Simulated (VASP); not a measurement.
Wanted: the native input for a VASP 6.6.1 run.

| Property | Result |
| --- | --- |
| Task | single point |
| Functional | PBE |
| Potentials or basis | VASP PAW PBE potentials, release 64 (Au) |
| Cutoff | 520 eV |
| k mesh | 12 × 12 × 12 |
| Occupations | fermi-dirac, width 0.08 eV |
| Spin | no spin polarisation |
| Dipole correction | no |
| Further INCAR settings | ALGO = Normal; EDIFF = 1e-07; NBANDS = 12 |

The structure of Au lies in POSCAR:

```
Au
1.0
    2.6922634386      0.0000000000      0.0000000000
    0.0000000000      2.6922634386      0.0000000000
    0.0000000000      0.0000000000      2.6922634386
Au
1
Direct
    0.0000000000      0.0000000000      0.0000000000
```

This cell differs from its parent crystal: volume scaled by 0.9405.

These files were run (other wordings do the same):

INCAR

```
PREC = Accurate ; ENCUT = 520
EDIFF = 1E-7 ; ISMEAR = -1
SIGMA = 0.08 ; LREAL = F
LASPH = T ; NELM = 60
ALGO = Normal ; ISIF = 2
LWAVE = F ; LCHARG = F
GGA = PE ; NBANDS = 12
```

KPOINTS

```
Automatic mesh
0
Gamma
  12 12 12
```

Potentials or basis: VASP PAW PBE potentials, release 64 (Au).

The run is started by

```bash
$ cat potpaw_PBE.64/Au/POTCAR > POTCAR
$ mpirun -np 1 vasp_std > vasp.out
```

It gave:

```yaml
Pressure: 7.4 GPa
```

It took 12 s on 1 thread of Intel Xeon 8259CL, on a shared host, peak memory 0.14 GiB.
